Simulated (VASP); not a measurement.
# KI (P4/mmm) in VASP: notebook

Runs on KI. Level: PBEsol. Tasks: single point.

All numbers are computed with VASP 6.6.1; they aren't measurements. Logs are shortened: lines on timing, memory, paths and dates and some standing lists are left out, and cuts for length are marked.

## Step 1: The cell of the first run

It takes space group P4/mmm (No. 123, tetragonal). Conventional cell: a = 4.463 Å, b = 4.463 Å, c = 4.634 Å, α = 90.00°, β = 90.00°, γ = 90.00°. Within 5.1 Å of K (site symmetry 4/mmm) lie 8 I at 3.92 Å and 6 K at 4.46 to 4.63 Å. Within 5.1 Å of I (site symmetry 4/mmm) lie 8 K at 3.92 Å and 6 I at 4.46 to 4.63 Å.

## Step 2: Single point, PBEsol (strain +0.040 along x and y, +0.080 along z)

INCAR reads:

```
ALGO     = Normal         # electronic algorithm
EDIFF    = 1E-6           # SCF threshold, eV
ENCUT    = 520            # plane-wave cutoff, eV
GGA      = PS             # functional
ISIF     = 2              # what is computed and relaxed
ISMEAR   = 0              # smearing method
LASPH    = True           # aspherical terms in the spheres
LCHARG   = True           # write CHGCAR
LELF     = True           # ELF
LREAL    = False          # projectors in reciprocal space
LVHAR    = True         
LWAVE    = False          # write WAVECAR
NBANDS   = 15             # bands
NELM     = 80             # most SCF steps
PREC     = Accurate       # precision mode
SIGMA    = 0.05           # smearing width, eV
```

KPOINTS reads:

```
k-points
0
Gamma
  6 6 6
```

POSCAR reads:

```
KI
1.0
    4.4628445264      0.0000000000      0.0000000000
    0.0000000000      4.4628445264      0.0000000000
    0.0000000000      0.0000000000      4.6344923928
K I
1 1
Direct
    0.0000000000      0.0000000000      0.0000000000
    0.5000000000      0.5000000000      0.5000000000
```

Potentials or basis: VASP PAW PBE potentials, release 64 (K_sv, I).

Started as:

```sh
cat potpaw_PBE.64/K_sv/POTCAR potpaw_PBE.64/I/POTCAR > POTCAR
mpirun -np 1 vasp_std > vasp.out
```

OUTCAR:

```text
EDIFF = 1E-6
   ENCUT = 520
   GGA = PS
   ISIF = 2
   ISMEAR = 0
   LASPH = True
   LREAL = False
   NELM = 80
   PREC = Accurate

 ion  position               nearest neighbor table
   1  0.000  0.000  0.000-
   2  0.500  0.500  0.500-

  LATTYP: Found a simple tetragonal cell.
 ALAT       =     4.4628445264
 C/A-ratio  =     1.0384615385

  Lattice vectors:

 A1 = (   4.4628445264,   0.0000000000,   0.0000000000)
 A2 = (   0.0000000000,   4.4628445264,   0.0000000000)
 A3 = (   0.0000000000,   0.0000000000,   4.6344923928)

Analysis of symmetry for initial positions (statically):
=====================================================================
 Subroutine PRICEL returns:
 Original cell was already a primitive cell.

 Routine SETGRP: Setting up the symmetry group for a
 simple tetragonal supercell.

 Subroutine GETGRP returns: Found 16 space group operations
 (whereof 16 operations were pure point group operations)
 out of a pool of 16 trial point group operations.

The static configuration has the point symmetry D_4h.

Analysis of symmetry for dynamics (positions and initial velocities):
=====================================================================
 Subroutine PRICEL returns:
 Original cell was already a primitive cell.

 Routine SETGRP: Setting up the symmetry group for a
 simple tetragonal supercell.

 Subroutine GETGRP returns: Found 16 space group operations
 (whereof 16 operations were pure point group operations)
 out of a pool of 16 trial point group operations.

The dynamic configuration has the point symmetry D_4h.

 Subroutine INISYM returns: Found 16 space group operations
 (whereof 16 operations are pure point group operations),
 and found     1 'primitive' translations

----------------------------------------------------------------------------------------

                                     Primitive cell

  volume of cell :      92.3051

  direct lattice vectors                    reciprocal lattice vectors
     4.462844526  0.000000000  0.000000000     0.224072336  0.000000000  0.000000000
     0.000000000  4.462844526  0.000000000     0.000000000  0.224072336  0.000000000
     0.000000000  0.000000000  4.634492393     0.000000000  0.000000000  0.215773361

  length of vectors
     4.462844526  4.462844526  4.634492393     0.224072336  0.224072336  0.215773361

  position of ions in fractional coordinates (direct lattice)
     0.000000000  0.000000000  0.000000000
     0.500000000  0.500000000  0.500000000

  ion indices of the primitive-cell ions
   primitive index   ion index
                 1           1
                 2           2

----------------------------------------------------------------------------------------

 KPOINTS: k-points

Automatic generation of k-mesh.
 Grid dimensions read from file:
 generate k-points for:    6    6    6

 Generating k-lattice:

  Cartesian coordinates                     Fractional coordinates (reciprocal lattice)
     0.037345389  0.000000000  0.000000000     0.166666667  0.000000000  0.000000000
     0.000000000  0.037345389  0.000000000     0.000000000  0.166666667  0.000000000
     0.000000000  0.000000000  0.035962227     0.000000000  0.000000000  0.166666667

  Length of vectors
     0.037345389  0.037345389  0.035962227

  Shift w.r.t. Gamma in fractional coordinates (k-lattice)
     0.000000000  0.000000000  0.000000000

 Subroutine IBZKPT returns following result:
 ===========================================

 Found     40 irreducible k-points:

 Following reciprocal coordinates:
            Coordinates               Weight
  0.000000  0.000000  0.000000      1.000000
  0.166667  0.000000  0.000000      4.000000
  0.333333  0.000000  0.000000      4.000000
  0.500000  0.000000  0.000000      2.000000
  0.166667  0.166667  0.000000      4.000000
  0.333333  0.166667  0.000000      8.000000
[... 16 lines left out ...]
  0.333333  0.000000  0.333333      8.000000
  0.500000  0.000000  0.333333      4.000000
 [... further k-points ...]
   k-points           NKPTS =     40   k-points in BZ     NKDIM =     40   number of bands    NBANDS=     15
   number of dos      NEDOS =    301   number of ions     NIONS =      2
   total plane-waves  NPLWV =  46656
   dimension x,y,z NGX =    36 NGY =   36 NGZ =   36
   dimension x,y,z NGXF=    72 NGYF=   72 NGZF=   72
   ions per type =               1   1
   NGX,Y,Z   is equivalent  to a cutoff of  13.41, 13.41, 12.91 a.u.
   NGXF,Y,Z  is equivalent  to a cutoff of  26.82, 26.82, 25.83 a.u.
 SYSTEM =  unknown system
   PREC   = accura    normal or accurate (medium, high low for compatibility)
   ISTART =      0    job   : 0-new  1-cont  2-samecut
   ICHARG =      2    charge: 1-file 2-atom 10-const
   ISPIN  =      1    spin polarized calculation?
   LNONCOLLINEAR =      F non collinear calculations
   LSORBIT =      F    spin-orbit coupling
   LASPH  =      T    aspherical Exc in radial PAW
   ENCUT  =  520.0 eV  38.22 Ry    6.18 a.u.   8.30  8.30  8.62*2*pi/ulx,y,z
   NELM   =     80;   NELMIN=  2; NELMDL= -5     # of ELM steps
   EDIFF  = 0.1E-05   stopping-criterion for ELM
   LREAL  =      F    real-space projection
   EDIFFG = 0.1E-04   stopping-criterion for IOM
   NSW    =      0    number of steps for IOM
   IBRION =     -1    ionic relax: 0-MD 1-quasi-New 2-CG
   NFREE  =      0    steps in history (QN), initial steepest desc. (CG)
   ISIF   =      2    stress and relaxation
   ISYM   =      2    0-nonsym 1-usesym 2-fastsym
   POTIM  = 0.5000    time-step for ionic-motion
   TEBEG  =    0.0;   TEEND  =   0.0 temperature during run
   PSTRESS=    0.0 pullay stress
   NELECT =      16.0000    total number of electrons
   NUPDOWN=      -1.0000    fix difference up-down
   EMIN   =  10.00;   EMAX   =-10.00  energy-range for DOS
   EFERMI =   0.00;   METHOD = LEGACY
   ISMEAR =     0;   SIGMA  =   0.05  broadening in eV -4-tet -1-fermi 0-gaus
   EFERMI_NEDOS =   21; number of points for ismear=-14 and -15
   IALGO  =     38    algorithm
   IMIX   =      4    mixing-type and parameters
     AMIX     =   0.40;   BMIX     =  1.00
     AMIX_MAG =   1.60;   BMIX_MAG =  1.00
  volume/ion in A,a.u.               =      46.15       311.45
  Fermi-wavevector in a.u.,A,eV,Ry     =   0.912794  1.724931 11.336285  0.833193
  Thomas-Fermi vector in A             =   2.037231
   LORBIT       =      0    0 simple, 1 ext, 2 COOP (PROOUT), +10 PAW based schemes
   GGA     = PS    functional components
   LHFCALC =     F    Hartree Fock is set to
   AEXX    =    0.0000 exact exchange contribution
   IVDW    =     0    specifies the selected vdW correction
   LEPSILON=     F    determine dielectric tensor
   LRPA    =     F    only Hartree local field effects (RPA)
 non-spin polarized calculation
 Gauss-broadening in eV      SIGMA  =   0.05
  energy-cutoff  :      520.00
  volume of cell :       92.31
 maximum number of plane-waves:      2508
 NGX is ok and might be reduce to    36

 number of electron      15.9999998 magnetization

 Free energy of the ion-electron system (eV)
  ---------------------------------------------------
  ext. energy  EPLUGINS =         0.00000000
  ---------------------------------------------------
  free energy    TOTEN  =        -5.61104202 eV

  energy without entropy =       -5.61104202  energy(sigma->0) =       -5.61104202

 E-fermi :   0.2330     XC(G=0):  -7.2388

 val. band max:       -0.0648096605   @ k =   0.5000   0.0000   0.5000
 cond. band min:       2.7401318307   @ k =   0.0000   0.0000   0.0000
 fundamental gap:      2.8049414911
 Fermi energy:         0.2329686083

 k-point     1 :       0.0000    0.0000    0.0000
  band No.  band energies     occupation
      1     -29.5063      2.00000
      2     -13.0189      2.00000
      3     -13.0189      2.00000
      4     -13.0127      2.00000
      5     -10.9663      2.00000
      6      -0.5446      2.00000
      7      -0.3358      2.00000
      8      -0.3358      2.00000
      9       2.7401      0.00000
     10       4.7487      0.00000
     11       4.8803      0.00000
     12       7.9923      0.00000
     13       7.9923      0.00000
     14       8.1994      0.00000
     15       9.7729      0.00000

 k-point     2 :       0.1667    0.0000    0.0000
  band No.  band energies     occupation
      1     -29.5056      2.00000
      2     -13.0408      2.00000
      3     -13.0173      2.00000
      4     -13.0110      2.00000
      5     -10.9227      2.00000
      6      -0.8666      2.00000
      7      -0.5219      2.00000
      8      -0.3122      2.00000
      9       3.2555      0.00000
     10       4.9668      0.00000
     11       5.3621      0.00000
     12       7.8717      0.00000
     13       8.0788      0.00000
     14       8.0971      0.00000
     15       9.1611      0.00000

 k-point     3 :       0.3333    0.0000    0.0000
  band No.  band energies     occupation
      1     -29.5043      2.00000
      2     -13.0832      2.00000
      3     -13.0140      2.00000
      4     -13.0074      2.00000
      5     -10.8343      2.00000
      6      -1.6303      2.00000
      7      -0.4758      2.00000
      8      -0.2642      2.00000
      9       4.1786      0.00000
     10       5.5011      0.00000
     11       6.1745      0.00000
     12       7.7650      0.00000
     13       7.8174      0.00000
     14       7.9758      0.00000
     15       8.3464      0.00000
[... 343 lines left out ...]
 k-point    23 :       0.3333    0.0000    0.3333
  band No.  band energies     occupation
      1     -29.5031      2.00000
      2     -13.0669      2.00000
      3     -13.0433      2.00000
      4     -13.0111      2.00000
      5     -10.7856      2.00000
      6      -1.4391      2.00000
      7      -1.2816      2.00000
      8      -0.1589      2.00000
      9       4.4405      0.00000
     10       5.3224      0.00000
     11       7.0042      0.00000
     12       7.0472      0.00000
     13       7.4308      0.00000
     14       7.4466      0.00000
     15       8.4494      0.00000

 k-point    24 :       0.5000    0.0000    0.3333
  band No.  band energies     occupation
      1     -29.5025      2.00000
      2     -13.0823      2.00000
      3     -13.0376      2.00000
      4     -13.0097      2.00000
      5     -10.7612      2.00000
      6      -1.6432      2.00000
      7      -1.2390      2.00000
      8      -0.1106      2.00000
      9       4.1613      0.00000
     10       5.4567      0.00000
     11       6.9708      0.00000
     12       6.9906      0.00000
     13       7.2904      0.00000
     14       7.6911      0.00000
     15       8.9291      0.00000

 [... further k-points ...]

------------------------ aborting loop because EDIFF is reached ----------------------------------------

  FORCE on cell =-STRESS in cart. coord.  units (eV):
  Direction    XX          YY          ZZ          XY          YZ          ZX
  --------------------------------------------------------------------------------------
  -------------------------------------------------------------------------------------
  Total       -0.8607407     -0.8607407     -1.3420393      0.0000000      0.0000000      0.0000000
  in kB      -14.9402287    -14.9402287    -23.2943255      0.0000000      0.0000000      0.0000000
  external PRESSURE =     -17.7249276 kB  Pullay stress =       0.0000000 kB

 VOLUME and BASIS-vectors are now :
 -----------------------------------------------------------------------------
  energy-cutoff  :      520.00
  volume of cell :       92.31
      direct lattice vectors                 reciprocal lattice vectors
     4.462844526  0.000000000  0.000000000     0.224072336  0.000000000  0.000000000
     0.000000000  4.462844526  0.000000000     0.000000000  0.224072336  0.000000000
     0.000000000  0.000000000  4.634492393     0.000000000  0.000000000  0.215773361

 POSITION                                       TOTAL-FORCE (eV/Angst)
 -----------------------------------------------------------------------------------
      0.00000      0.00000      0.00000         0.000000      0.000000      0.000000
      2.23142      2.23142      2.31725         0.000000      0.000000      0.000000
 -----------------------------------------------------------------------------------
    total drift:                               -0.000000      0.000000      0.000000

  FREE ENERGIE OF THE ION-ELECTRON SYSTEM (eV)
  ---------------------------------------------------
  free  energy   TOTEN  =        -5.6110420218 eV

  energy  without entropy=       -5.6110420218  energy(sigma->0) =       -5.61104202
```

Run time: 48 s. Hardware: 1 thread of Intel Xeon Platinum 8259CL at 2.50GHz (Skylake/Cascade Lake), shared host; peak memory 0.23 GiB.

What came out:

- Free energy: -5.6110 eV
- Pressure: -1.8 GPa
- Band gap on the k mesh: 2.80 eV (least direct gap 3.08 eV)

Stress tensor (GPa, compression positive):
```
-1.49  0.00  0.00
 0.00 -1.49  0.00
 0.00  0.00 -2.33
```

Caveat: the cell differs from its parent crystal (strain +0.040 along x and y, +0.080 along z); the PAW data sets were made with another functional, which shifts forces and pressure a little; spin-orbit coupling is left out, which moves the levels of the heavy elements.

(Part 1 of 2 ends here.)
